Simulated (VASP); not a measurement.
**Al15CN16 (a cell with a defect): relaxation of the atoms with PBE**

The system is Al15CN16 (a cell with a defect).

```xyz
32
Lattice="6.2604 0.0000 0.0000 -3.1302 5.4217 0.0000 0.0000 0.0000 10.0361" Properties=species:S:1:pos:R:3 pbc="T T T"
Al    1.5651    0.9036    2.5052
Al    1.5651    0.9036    7.5232
Al    0.0000    1.8072   10.0323
Al    0.0000    3.6145    2.5052
Al   -1.5651    4.5181    5.0142
Al    0.0000    3.6145    7.5232
Al   -1.5651    4.5181   10.0323
Al    4.6953    0.9036    2.5052
Al    3.1302    1.8072    5.0142
Al    4.6953    0.9036    7.5232
Al    3.1302    1.8072   10.0323
Al    3.1302    3.6145    2.5052
Al    1.5651    4.5181    5.0142
Al    3.1302    3.6145    7.5232
Al    1.5651    4.5181   10.0323
C     0.0000    1.8072    5.0142
N     1.5651    0.9036    4.4197
N     0.0000    1.8072    1.9107
N     1.5651    0.9036    9.4378
N     0.0000    1.8072    6.9288
N     0.0000    3.6145    4.4197
N    -1.5651    4.5181    1.9107
N     0.0000    3.6145    9.4378
N    -1.5651    4.5181    6.9288
N     4.6953    0.9036    4.4197
N     3.1302    1.8072    1.9107
N     4.6953    0.9036    9.4378
N     3.1302    1.8072    6.9288
N     3.1302    3.6145    4.4197
N     1.5651    4.5181    1.9107
N     3.1302    3.6145    9.4378
N     1.5651    4.5181    6.9288
```

| Quantity | Value |
| --- | --- |
| Program | VASP 6.6.1 |
| Task | relaxation of the atoms |
| Functional | PBE |
| Potentials or basis | VASP PAW PBE potentials, release 64 (Al, C, N) |
| Cutoff | 520 eV |
| k mesh | 1 × 1 × 1, shifted |
| Occupations | gaussian, width 0.01 eV |
| Spin | no spin polarisation |
| Dipole correction | no |
| Charge | -1 |
| Further INCAR settings | LREAL = Auto; ALGO = Normal; EDIFF = 1e-07; IBRION = 2; EDIFFG = -0.03; NSW = 100; NELECT = 130.0 |

```json
{
 "Energy gained by relaxing": "16.4 meV/atom",
 "Ionic steps": "30",
 "Largest force after relaxing": "0.020 eV/Å"
}
```

Forces in eV/Å, atoms in the order of the input:
```
Al   0.010 -0.006 -0.003
Al   0.000  0.000  0.010
Al   0.000  0.000  0.020
Al   0.000  0.012 -0.003
Al   0.000  0.000  0.001
Al   0.000  0.000  0.010
Al   0.000  0.000  0.000
Al  -0.010 -0.006 -0.003
Al   0.000  0.000  0.001
Al   0.000  0.000  0.010
Al   0.000  0.000  0.000
Al   0.000  0.000 -0.014
Al   0.000  0.000  0.001
Al   0.000  0.000  0.005
Al   0.000  0.000  0.000
C    0.000  0.000 -0.008
N    0.010 -0.006 -0.005
N    0.000  0.000  0.006
N   -0.003  0.002  0.006
N    0.000  0.000 -0.006
N    0.000  0.012 -0.005
N    0.000  0.000 -0.014
N    0.000 -0.003  0.006
N    0.000  0.000  0.009
N   -0.010 -0.006 -0.005
N    0.000  0.000 -0.014
N    0.003  0.002  0.006
N    0.000  0.000  0.009
N    0.000  0.000 -0.008
N    0.000  0.000 -0.014
N    0.000  0.000 -0.004
N    0.000  0.000  0.009
```

The path:
```tsv
step	energy change (eV)	largest force (eV/Å)	pressure (GPa)
1	0.0000	1.3111	4.15
2	-0.1210	1.1291	4.86
3	-0.2046	0.7360	4.51
4	-0.2649	0.4483	4.78
5	-0.2707	0.3221	4.89
6	-0.2893	0.2719	4.94
7	-0.2893	0.2709	4.93
8	-0.3023	0.2339	4.94
9	-0.3158	0.3020	4.94
10	-0.3205	0.3016	4.94
11	-0.3340	0.3021	4.91
12	-0.3574	0.2970	4.85
13	-0.3907	0.2982	4.67
14	-0.3868	0.6191	4.21
15	-0.4028	0.3671	4.50
16	-0.4296	0.3313	4.38
17	-0.4643	0.4346	4.08
18	-0.4648	0.4311	4.11
19	-0.4820	0.3597	4.02
20	-0.5038	0.2171	3.79
21	-0.5043	0.2249	3.74
22	-0.5169	0.1231	3.63
23	-0.5173	0.1321	3.60
24	-0.5209	0.0864	3.59
25	-0.5213	0.0783	3.59
26	-0.5227	0.0456	3.59
27	-0.5231	0.0475	3.59
28	-0.5238	0.0333	3.60
29	-0.5238	0.0326	3.60
30	-0.5241	0.0199	3.61
```

Final structure:
```
CELL_PARAMETERS angstrom
6.26041 0.00000 0.00000
-3.13021 5.42168 0.00000
0.00000 0.00000 10.03612
ATOMIC_POSITIONS crystal
Al 0.32856 0.17144 0.24304
Al 0.33419 0.16581 0.75358
Al 0.16667 0.33333 0.96972
Al 0.32856 0.65711 0.24304
Al 0.16481 0.83240 0.49713
Al 0.33419 0.66839 0.75358
Al 0.16784 0.83392 0.00316
Al 0.84289 0.17144 0.24304
Al 0.66760 0.33519 0.49713
Al 0.83161 0.16581 0.75358
Al 0.66608 0.33216 0.00316
Al 0.83333 0.66667 0.25102
Al 0.66760 0.83240 0.49713
Al 0.83333 0.66667 0.74866
Al 0.66608 0.83392 0.00316
C 0.16667 0.33333 0.49586
N 0.32243 0.17757 0.43299
N 0.16667 0.33333 0.17572
N 0.34133 0.15867 0.94529
N 0.16667 0.33333 0.75654
N 0.32243 0.64486 0.43299
N 0.16445 0.83222 0.19199
N 0.34133 0.68265 0.94529
N 0.16796 0.83398 0.68725
N 0.85514 0.17757 0.43299
N 0.66778 0.33555 0.19199
N 0.81735 0.15867 0.94529
N 0.66602 0.33204 0.68725
N 0.83333 0.66667 0.43963
N 0.66778 0.83222 0.19199
N 0.83333 0.66667 0.93954
N 0.66602 0.83398 0.68725
```

Levels at points of the mesh, in eV from the Fermi level:
```csv
k point,band 63,band 64,band 65,band 66,band 67,band 68
"(0.25, 0.25, 0.25)",-2.83,-2.14,-0.06,1.73,2.72,3.01
```

Wall time 48 min on 1 thread of AMD EPYC 9755 128-Core Processor, with other jobs on the host, peak memory 0.44 GiB.

Caveat: the k points lie up to 1.16 Å⁻¹ apart, too coarse for converged energies, forces and pressures; the cell carries a net charge on a neutralising background, which shifts energy and pressure; the cell is charged against a uniform background, so pressure and absolute levels hang on convention.
